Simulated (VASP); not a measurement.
# Ni (Im-3m) in VASP: further runs

The runs below take Ni through single point, with PBE.

Everything below comes from runs of VASP 6.6.1. Logs are shortened: lines on timing, memory, paths and dates and some standing lists are left out, and cuts for length are marked.

## Step 1: The cell of the first run

The structure is cubic, space group Im-3m (No. 229). Conventional cell: a = 2.796 Å, b = 2.796 Å, c = 2.796 Å, α = 90.00°, β = 90.00°, γ = 90.00°. Within 3.2 Å of Ni (site symmetry m-3m) lie 14 Ni at 2.42 to 2.80 Å.

## Step 2: Single point, PBE

INCAR

```
  PREC = Accurate
  ENCUT = 520
  EDIFF = 1E-6
  ISMEAR = -1
  SIGMA = 0.1
  LREAL = F
  LASPH = T
  NELM = 100
  ALGO = Normal
  ISIF = 2
  LWAVE = F
  LCHARG = F
  GGA = PE
  NBANDS = 11
```

KPOINTS

```
regular mesh
0
Gamma
  26 26 26
```

POSCAR

```
Ni
1.0
   -1.3978407033      1.3978407033      1.3978407033
    1.3978407033     -1.3978407033      1.3978407033
    1.3978407033      1.3978407033     -1.3978407033
Ni
1
Direct
    0.0000000000      0.0000000000      0.0000000000
```

Potentials or basis: VASP PAW PBE potentials, release 64 (Ni).

Run with:

```
cat potpaw_PBE.64/Ni/POTCAR > POTCAR
mpirun -np 1 vasp_std > vasp.out
```

OUTCAR:

```text
PREC = Accurate
   ENCUT = 520
   EDIFF = 1E-6
   ISMEAR = -1
   LREAL = F
   LASPH = T
   NELM = 100
   ISIF = 2
   GGA = PE

 ion  position               nearest neighbor table
   1  0.000  0.000  0.000-

  LATTYP: Found a body centered cubic cell.
 ALAT       =     2.7956814066

  Lattice vectors:

 A1 = (  -1.3978407033,   1.3978407033,   1.3978407033)
 A2 = (   1.3978407033,  -1.3978407033,   1.3978407033)
 A3 = (   1.3978407033,   1.3978407033,  -1.3978407033)

Analysis of symmetry for initial positions (statically):
=====================================================================
 Subroutine PRICEL returns:
 Original cell was already a primitive cell.

 Routine SETGRP: Setting up the symmetry group for a
 body centered cubic supercell.

 Subroutine GETGRP returns: Found 48 space group operations
 (whereof 48 operations were pure point group operations)
 out of a pool of 48 trial point group operations.

The static configuration has the point symmetry O_h .

Analysis of symmetry for dynamics (positions and initial velocities):
=====================================================================
 Subroutine PRICEL returns:
 Original cell was already a primitive cell.

 Routine SETGRP: Setting up the symmetry group for a
 body centered cubic supercell.

 Subroutine GETGRP returns: Found 48 space group operations
 (whereof 48 operations were pure point group operations)
 out of a pool of 48 trial point group operations.

The dynamic configuration has the point symmetry O_h .

 Subroutine INISYM returns: Found 48 space group operations
 (whereof 48 operations are pure point group operations),
 and found     1 'primitive' translations

----------------------------------------------------------------------------------------

                                     Primitive cell

  volume of cell :      10.9253

  direct lattice vectors                    reciprocal lattice vectors
    -1.397840703  1.397840703  1.397840703     0.000000000  0.357694549  0.357694549
     1.397840703 -1.397840703  1.397840703     0.357694549  0.000000000  0.357694549
     1.397840703  1.397840703 -1.397840703     0.357694549  0.357694549  0.000000000

  length of vectors
     2.421131119  2.421131119  2.421131119     0.505856482  0.505856482  0.505856482

  position of ions in fractional coordinates (direct lattice)
     0.000000000  0.000000000  0.000000000

  ion indices of the primitive-cell ions
   primitive index   ion index
                 1           1

----------------------------------------------------------------------------------------

 KPOINTS: regular mesh

Automatic generation of k-mesh.
 Grid dimensions read from file:
 generate k-points for:   26   26   26

 Generating k-lattice:

  Cartesian coordinates                     Fractional coordinates (reciprocal lattice)
     0.000000000  0.013757483  0.013757483     0.038461538  0.000000000  0.000000000
     0.013757483  0.000000000  0.013757483     0.000000000  0.038461538  0.000000000
     0.013757483  0.013757483  0.000000000     0.000000000  0.000000000  0.038461538

  Length of vectors
     0.019456019  0.019456019  0.019456019

  Shift w.r.t. Gamma in fractional coordinates (k-lattice)
     0.000000000  0.000000000  0.000000000

 Subroutine IBZKPT returns following result:
 ===========================================

 Found    511 irreducible k-points:

 Following reciprocal coordinates:
            Coordinates               Weight
  0.000000  0.000000  0.000000      1.000000
  0.038462  0.000000  0.000000     12.000000
  0.076923  0.000000  0.000000     12.000000
  0.115385  0.000000  0.000000     12.000000
  0.153846  0.000000  0.000000     12.000000
  0.192308  0.000000  0.000000     12.000000
[... 16 lines left out ...]
  0.346154  0.038462  0.000000     48.000000
  0.384615  0.038462  0.000000     48.000000
 [... further k-points ...]
   k-points           NKPTS =    511   k-points in BZ     NKDIM =    511   number of bands    NBANDS=     11
   number of dos      NEDOS =    301   number of ions     NIONS =      1
   total plane-waves  NPLWV =   5832
   dimension x,y,z NGX =    18 NGY =   18 NGZ =   18
   dimension x,y,z NGXF=    36 NGYF=   36 NGZF=   36
   ions per type =               1
   NGX,Y,Z   is equivalent  to a cutoff of  12.36, 12.36, 12.36 a.u.
   NGXF,Y,Z  is equivalent  to a cutoff of  24.72, 24.72, 24.72 a.u.
 SYSTEM =  unknown system
   PREC   = accura    normal or accurate (medium, high low for compatibility)
   ISTART =      0    job   : 0-new  1-cont  2-samecut
   ICHARG =      2    charge: 1-file 2-atom 10-const
   ISPIN  =      1    spin polarized calculation?
   LNONCOLLINEAR =      F non collinear calculations
   LSORBIT =      F    spin-orbit coupling
   LASPH  =      T    aspherical Exc in radial PAW
   ENCUT  =  520.0 eV  38.22 Ry    6.18 a.u.   4.50  4.50  4.50*2*pi/ulx,y,z
   NELM   =    100;   NELMIN=  2; NELMDL= -5     # of ELM steps
   EDIFF  = 0.1E-05   stopping-criterion for ELM
   LREAL  =      F    real-space projection
   EDIFFG = 0.1E-04   stopping-criterion for IOM
   NSW    =      0    number of steps for IOM
   IBRION =     -1    ionic relax: 0-MD 1-quasi-New 2-CG
   NFREE  =      0    steps in history (QN), initial steepest desc. (CG)
   ISIF   =      2    stress and relaxation
   ISYM   =      2    0-nonsym 1-usesym 2-fastsym
   POTIM  = 0.5000    time-step for ionic-motion
   TEBEG  =    0.0;   TEEND  =   0.0 temperature during run
   PSTRESS=    0.0 pullay stress
   NELECT =      10.0000    total number of electrons
   NUPDOWN=      -1.0000    fix difference up-down
   EMIN   =  10.00;   EMAX   =-10.00  energy-range for DOS
   EFERMI =   0.00;   METHOD = LEGACY
   ISMEAR =    -1;   SIGMA  =   0.10  broadening in eV -4-tet -1-fermi 0-gaus
   EFERMI_NEDOS =   21; number of points for ismear=-14 and -15
   IALGO  =     38    algorithm
   IMIX   =      4    mixing-type and parameters
     AMIX     =   0.40;   BMIX     =  1.00
     AMIX_MAG =   1.60;   BMIX_MAG =  1.00
  volume/ion in A,a.u.               =      10.93        73.73
  Fermi-wavevector in a.u.,A,eV,Ry     =   1.589512  3.003742 34.375779  2.526548
  Thomas-Fermi vector in A             =   2.688350
   LORBIT       =      0    0 simple, 1 ext, 2 COOP (PROOUT), +10 PAW based schemes
   GGA     = PE    functional components
   LHFCALC =     F    Hartree Fock is set to
   AEXX    =    0.0000 exact exchange contribution
   IVDW    =     0    specifies the selected vdW correction
   LEPSILON=     F    determine dielectric tensor
   LRPA    =     F    only Hartree local field effects (RPA)
 non-spin polarized calculation
  energy-cutoff  :      520.00
  volume of cell :       10.93
 maximum number of plane-waves:       321
   NGX =  9   NGY =  9   NGZ =  9

 number of electron      10.0000000 magnetization

 number of electron       9.9999986 magnetization

 Free energy of the ion-electron system (eV)
  ---------------------------------------------------
  ext. energy  EPLUGINS =         0.00000000
  ---------------------------------------------------
  free energy    TOTEN  =        -5.39429812 eV

  energy without entropy =       -5.32503984  energy(sigma->0) =       -5.35966898

 E-fermi :   9.1288     XC(G=0): -13.2267

 val. band max:        9.1215751391   @ k =  -0.3846   0.4231   0.2308
 cond. band min:       9.1324316921   @ k =   0.4615   0.0385   0.0000
 fundamental gap:      0.0108565530
 Fermi energy:         9.1288221618

 k-point     1 :       0.0000    0.0000    0.0000
  band No.  band energies     occupation
      1       0.3253      2.00000
      2       7.2407      2.00000
      3       7.2407      2.00000
      4       7.2407      2.00000
      5       8.5572      1.99344
      6       8.5572      1.99344
      7      35.5547      0.00000
      8      35.5547      0.00000
      9      35.5547      0.00000
     10      40.4379      0.00000
     11      40.4379      0.00000

 k-point     2 :       0.0385    0.0000    0.0000
  band No.  band energies     occupation
      1       0.3865      2.00000
      2       7.2262      2.00000
      3       7.2397      2.00000
      4       7.2688      2.00000
      5       8.5423      1.99435
      6       8.5582      1.99337
      7      35.0171      0.00000
      8      35.4453      0.00000
      9      35.4691      0.00000
     10      39.7449      0.00000
     11      40.1177      0.00000

 k-point     3 :       0.0769    0.0000    0.0000
  band No.  band energies     occupation
      1       0.5692      2.00000
      2       7.1840      2.00000
      3       7.2349      2.00000
      4       7.3522      2.00000
      5       8.5016      1.99623
      6       8.5617      1.99314
      7      33.6593      0.00000
      8      35.0635      0.00000
      9      35.2407      0.00000
     10      38.8721      0.00000
     11      39.1102      0.00000

 k-point     4 :       0.1154    0.0000    0.0000
  band No.  band energies     occupation
      1       0.8694      2.00000
      2       7.1168      2.00000
      3       7.2217      2.00000
      4       7.4878      2.00000
      5       8.4465      1.99783
      6       8.5678      1.99271
      7      31.8762      0.00000
      8      34.3725      0.00000
      9      34.9302      0.00000
     10      37.4600      0.00000
     11      38.3314      0.00000

 k-point     5 :       0.1538    0.0000    0.0000
  band No.  band energies     occupation
      1       1.2800      2.00000
      2       7.0290      2.00000
      3       7.1948      2.00000
      4       7.6705      2.00000
      5       8.3932      1.99872
      6       8.5769      1.99201
      7      29.9129      0.00000
      8      33.4832      0.00000
      9      34.5924      0.00000
     10      36.1127      0.00000
     11      37.7317      0.00000
[... 211 lines left out ...]
 k-point    21 :       0.2692    0.0385    0.0000
  band No.  band energies     occupation
      1       3.3607      2.00000
      2       6.6497      2.00000
      3       7.1050      2.00000
      4       8.3649      1.99904
      5       8.5931      1.99061
      6       8.6525      1.98307
      7      22.9901      0.00000
      8      29.9033      0.00000
      9      31.6513      0.00000
     10      34.0913      0.00000
     11      37.1463      0.00000

 k-point    22 :       0.3077    0.0385   -0.0000
  band No.  band energies     occupation
      1       3.9380      2.00000
      2       6.5468      2.00000
      3       7.2572      2.00000
      4       8.4080      1.99852
      5       8.6724      1.97937
      6       8.8780      1.84945
      7      21.1503      0.00000
      8      29.2574      0.00000
      9      30.8128      0.00000
     10      33.8483      0.00000
     11      37.0003      0.00000

 k-point    23 :       0.3462    0.0385    0.0000
  band No.  band energies     occupation
      1       4.3767      2.00000
      2       6.4575      2.00000
      3       7.5921      2.00000
      4       8.4585      1.99755
      5       8.7043      1.97175
      6       9.1477      0.90578
      7      19.4366      0.00000
      8      28.7208      0.00000
      9      30.1065      0.00000
     10      33.6587      0.00000
     11      36.9197      0.00000

 k-point    24 :       0.3846    0.0385    0.0000
  band No.  band energies     occupation
      1       4.6403      2.00000
      2       6.3864      2.00000
      3       8.0612      1.99995
      4       8.5110      1.99586
      5       8.7664      1.94806
      6       9.4072      0.11642
      7      17.9057      0.00000
      8      28.3063      0.00000
      9      29.5543      0.00000
     10      33.5193      0.00000
     11      36.8830      0.00000

 [... further k-points ...]

------------------------ aborting loop because EDIFF is reached ----------------------------------------

  FORCE on cell =-STRESS in cart. coord.  units (eV):
  Direction    XX          YY          ZZ          XY          YZ          ZX
  --------------------------------------------------------------------------------------
  -------------------------------------------------------------------------------------
  Total       -0.0043594     -0.0043594     -0.0043594     -0.0000000      0.0000000      0.0000000
  in kB       -0.6393006     -0.6393006     -0.6393006     -0.0000000      0.0000000      0.0000000
  external PRESSURE =      -0.6393006 kB  Pullay stress =       0.0000000 kB

 VOLUME and BASIS-vectors are now :
 -----------------------------------------------------------------------------
  energy-cutoff  :      520.00
  volume of cell :       10.93
      direct lattice vectors                 reciprocal lattice vectors
    -1.397840703  1.397840703  1.397840703     0.000000000  0.357694549  0.357694549
     1.397840703 -1.397840703  1.397840703     0.357694549  0.000000000  0.357694549
     1.397840703  1.397840703 -1.397840703     0.357694549  0.357694549  0.000000000

 POSITION                                       TOTAL-FORCE (eV/Angst)
 -----------------------------------------------------------------------------------
      0.00000      0.00000      0.00000         0.000000     -0.000000      0.000000
 -----------------------------------------------------------------------------------
    total drift:                                0.000000     -0.000000      0.000000

  FREE ENERGIE OF THE ION-ELECTRON SYSTEM (eV)
  ---------------------------------------------------
  free  energy   TOTEN  =        -5.3942981208 eV

  energy  without entropy=       -5.3250398405  energy(sigma->0) =       -5.35966898
```

Wall time 68 s (1 thread of Intel Xeon 8259CL, shared host); peak memory 0.17 GiB.

Results:

| Quantity | Value |
| --- | --- |
| Free energy | -5.3943 eV |
| Pressure | -0.1 GPa |
| Band gap on the k mesh | zero (band 5 reaches 9.51 eV, above the bottom of band 6 at 8.49 eV) |

Levels at points of the mesh, in eV from the Fermi level:
```csv
k point,band 2,band 3,band 4,band 5,band 6,band 7,band 8,band 9
"(0.00, 0.00, 0.00)",-1.89,-1.89,-1.89,-0.57,-0.57,26.43,26.43,26.43
"(0.50, 0.00, 0.00)",-2.83,-0.62,-0.41,0.33,0.38,6.68,19.11,20.09
"(0.50, 0.50, 0.50)",-3.92,0.16,0.16,0.16,9.84,9.84,9.84,15.74
```

Caveat: the run has no spin polarisation.

## Step 3: Single point, PBE

INCAR

```
PREC = Accurate
ENCUT = 600
EDIFF = 1E-6
ISMEAR = -1
SIGMA = 0.1
LREAL = False
LASPH = True
NELM = 120
ALGO = Normal
ISIF = 2
LWAVE = False
LCHARG = True
GGA = PE
LELF = True
LVHAR = True
NBANDS = 11
GGA_COMPAT = False
```

KPOINTS

```
regular mesh
0
Gamma
  8 8 8
```

POSCAR

```
Ni
1.0
   -1.3978406665      1.3978406665      1.3978406665
    1.3978406665     -1.3978406665      1.3978406665
    1.3978406665      1.3978406665     -1.3978406665
Ni
1
Direct
    0.0000000000      0.0000000000      0.0000000000
```

Potentials or basis: VASP PAW PBE potentials, release 64 (Ni).

Run with:

```
cat potpaw_PBE.64/Ni/POTCAR > POTCAR
mpirun -np 1 vasp_std > vasp.out
```

It took 11 s on 1 thread of Intel Xeon 8259CL, shared host; peak memory 0.12 GiB.

Results (log left out):

```yaml
Free_energy: -5.3825 eV
Pressure: 0.4 GPa
Band_gap_on_the_k_mesh: zero (band 5 reaches 9.50 eV, above the bottom of band 6 at 8.58 eV)
```

Levels at points of the mesh, in eV from the Fermi level:
```csv
k point,band 2,band 3,band 4,band 5,band 6,band 7,band 8,band 9
"(0.00, 0.00, 0.00)",-1.89,-1.89,-1.89,-0.57,-0.57,26.40,26.40,26.40
"(0.50, 0.00, 0.00)",-2.83,-0.62,-0.41,0.31,0.38,6.67,19.08,20.07
"(0.50, 0.50, 0.50)",-3.93,0.16,0.16,0.16,9.82,9.82,9.82,15.73
```

Caveat: the k points lie up to 0.40 Å⁻¹ apart; the run has no spin polarisation. Spin polarisation is off, so any magnetic state and its effect on volume and gap are missing.

## Step 4: Single point, PBE, collinear spin, antiferromagnetic start

This run uses another cell than the first one: it holds 2 atoms, not 1.

INCAR

```
SYSTEM = Ni
  PREC = Accurate
  ENCUT = 520
  EDIFF = 1E-7
  ISMEAR = -1
  SIGMA = 0.05
  LREAL = .False.
  LASPH = .True.
  NELM = 150
  ALGO = Normal
  ISIF = 2
  LWAVE = .False.
  LCHARG = .True.
  ISPIN = 2
  MAGMOM = 0.8 -0.8
  LORBIT = 11
  LMAXMIX = 4
  GGA = PE
  LELF = .True.
  LVHAR = .True.
  NBANDS = 21
```

KPOINTS

```
Automatic mesh
0
Gamma
  11 11 11
  0 0 0
```

POSCAR

```
Ni
1.0
    2.7926049959      0.0000000000      0.0000000000
    0.0000000000      2.7926049959      0.0000000000
    0.0000000000      0.0000000000      2.7926049959
Ni
2
Direct
    0.0000000000      0.0000000000      0.0000000000
    0.5000000000      0.5000000000      0.5000000000
```

Run with:

```
cat potpaw_PBE.64/Ni/POTCAR > POTCAR
mpirun -np 1 vasp_std > vasp.out
```

Wall time 62 s (1 thread of Intel Xeon 8259CL, shared host); peak memory 0.17 GiB.

The run converged. Its results:

```
Free energy                                           : -10.7334 eV
Pressure                                              : 0.0 GPa
Band gap on the k mesh                                : zero (filled and empty bands overlap)
Net moment                                            : 0.00 μB per cell
Valence electrons inside the program's atomic spheres : Ni 9.31
```

Levels at points of the mesh, in eV from the Fermi level:
Spin up:
```tsv
k point	band 7	band 8	band 9	band 10	band 11	band 12	band 13	band 14
(0.00, 0.00, 0.00)	-0.56	-0.56	0.17	0.17	0.17	9.87	9.87	9.87
```
Spin down:
```
           k point  band 7  band 8  band 9  band 10  band 11  band 12  band 13  band 14
(0.00, 0.00, 0.00)   -0.56   -0.56    0.17     0.17     0.17     9.87     9.87     9.87
```

## Step 5: Overview

```tsv
spin	cell	k mesh	cutoff (eV)	smearing	gap on the mesh (eV)	pressure (GPa)
off	a = 2.421 Å, angles 109.5°, 1 atom	26 × 26 × 26	520	fermi-dirac 0.1 eV	none	-0.1
off	a = 2.421 Å, angles 109.5°, 1 atom	8 × 8 × 8	600	fermi-dirac 0.1 eV	none	0.4
collinear, antiferromagnetic start	a = 2.793 Å, 2 atoms	11 × 11 × 11	520	fermi-dirac 0.05 eV	none	0.0
```

Alike in all rows: task single point; level PBE; potentials or basis VASP PAW PBE potentials, release 64 (Ni).

Caveats: some runs use coarse meshes.

Absolute energies hang on the potentials; compare differences alone.
